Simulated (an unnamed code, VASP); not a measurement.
# Two plane-wave programs on Al2O3

INCAR

```
PREC     = Accurate       # precision mode
ENCUT    = 600            # plane-wave cutoff, eV
EDIFF    = 1E-7           # SCF threshold, eV
ISMEAR   = 0              # smearing method
SIGMA    = 0.02           # smearing width, eV
LREAL    = F              # projectors in reciprocal space
LASPH    = T              # aspherical terms in the spheres
NELM     = 80             # most SCF steps
ALGO     = Normal         # electronic algorithm
ISIF     = 3              # what is computed and relaxed
LWAVE    = F              # write WAVECAR
LCHARG   = F              # write CHGCAR
IBRION   = 2              # ionic algorithm
NSW      = 100            # ionic steps
EDIFFG   = -0.005         # ionic threshold
```

The input KPOINTS:

```
regular mesh
0
Gamma
  12 12 4
```

Contents of POSCAR:

```
Al2O3
1.0
    2.8843249483      0.0000000000      0.0000000000
   -1.4421624742      2.4978986780      0.0000000000
    0.0000000000      0.0000000000      9.3367544600
Al O
2 3
Direct
    0.0000000000      0.0000000000      0.1499923300
    0.0000000000      0.0000000000      0.8500076700
    0.3333333300      0.6666666700      0.2223169200
    0.6666666700      0.3333333300      0.0000000000
    0.3333333300      0.6666666700      0.7776830800
```

Input for the unnamed code:

```yaml
crystal:
  lattice:
    - [2.8843249483, 0.0, 0.0]
    - [-1.4421624742, 2.497898678, 0.0]
    - [0.0, 0.0, 9.33675446]
  atoms:
    - { symbol: Al, position: [0.0, 0.0, 0.14999233] }
    - { symbol: Al, position: [0.0, 0.0, 0.85000767] }
    - { symbol: O, position: [0.33333333, 0.66666667, 0.22231692] }
    - { symbol: O, position: [0.66666667, 0.33333333, 0.0] }
    - { symbol: O, position: [0.33333333, 0.66666667, 0.77768308] }
basis:
  ecutwfc: 420
kpoints:
  mp_grid: { grid: [12, 12, 4] }
hamiltonian:
  xc: lda
scf:
  occupations: { method: gaussian, width: 0.02 }
output:
  forces: true
  stress: true
  eigenvalues: true
relax:
  adjacent_minimum: "off"
  f_tol: 0.005
  max_steps: 80
  cell: { stress_tol: 0.05 }
```

Alike in both runs: task relaxation of cell and atoms; functional LDA; k mesh 12 × 12 × 4; occupations gaussian, width 0.02 eV; no spin polarisation.

|  | VASP | unnamed code |
| --- | --- | --- |
| version | VASP 6.6.1 | unnamed code |
| potentials or method | VASP PAW LDA potentials, release 64 (Al, O), cutoff 600 eV | scalar-relativistic, plane waves, PAW |
| valence electrons in the cell | 24 | 24 |

```csv
,VASP,unnamed code,unnamed code less VASP
"gap on the k mesh at the Fermi level, each at its own relaxed structure (eV)",4.76,5.18,+0.422
relaxed volume (Å³/atom),10.24,13.03,+2.795
relaxed cell length with the largest relative difference (Å),7.315,9.340,+2.0253
```

LDA's correlation is that of Perdew and Zunger in VASP and of Perdew and Wang (1992) in the unnamed code. One of these differences is far larger than is usual between the two programs; its cause wasn't traced.

Noted on VASP's run: the volume moved by over 15 %.

Cost of the runs:

- unnamed code: 42 s of wall time on 2 threads of an Arm Neoverse V1, started by `dft run input.yaml --threads 2 --pin off --max-ram 5120MiB --backend cpu --events-out ev --progress --plain --runs-dir out`.

Each time is that of a single run on a shared host, so it is rough. The unnamed code's time covers its whole relaxation, of 9 steps. The unnamed code was a development build.
